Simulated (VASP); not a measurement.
The system is Be3S.

```
Be S
1.0
     0.00000    2.78158    2.78158
     2.78158    0.00000    2.78158
     2.78158    2.78158    0.00000
Be S
3 1
Direct
  0.50000 0.50000 0.50000
  0.25000 0.25000 0.25000
  0.75000 0.75000 0.75000
  0.00000 0.00000 0.00000
```

| Property | Result |
| --- | --- |
| Program | VASP 6.6.1 |
| Task | relaxation of cell and atoms |
| Functional | PBE |
| Potentials or basis | VASP PAW PBE potentials, release 64 (Be, S) |
| Cutoff | 600 eV |
| k mesh | 14 × 14 × 14 |
| Occupations | gaussian, width 0.1 eV |
| Spin | no spin polarisation |

At the start: pressure -2.7 GPa; volume 10.76 Å³/atom.

**Question.** Where does the relaxation end?

**Answer.** Over 3 steps the energy falls by 3.3 meV/atom and the volume is 10.39 Å³/atom (-3.5 %); space group Fm-3m (No. 225, to 0.1 Å) before and after.

The path:
| step | energy change (eV) | largest force (eV/Å) | pressure (GPa) | volume (Å³) |
| --- | --- | --- | --- | --- |
| 1 | 0.0000 | 0.0000 | -2.69 | 43.04 |
| 2 | -0.0122 | 0.0000 | -0.76 | 41.93 |
| 3 | -0.0131 | 0.0000 | -0.03 | 41.55 |

Final structure:
```xyz
4
Lattice="0.0000 2.7490 2.7490 2.7490 0.0000 2.7490 2.7490 2.7490 0.0000" Properties=species:S:1:pos:R:3 pbc="T T T"
Be    2.7490    2.7490    2.7490
Be    1.3745    1.3745    1.3745
Be    4.1234    4.1234    4.1234
S     0.0000    0.0000    0.0000
```

Timing: the PBE cell relaxation behind this (4 atoms in its input) took 45 s of wall time on one MPI rank of Intel Xeon 8481C. Launch command: `mpirun -np 1 vasp_std > vasp.out`. The host was shared with other jobs, which can slow a run.
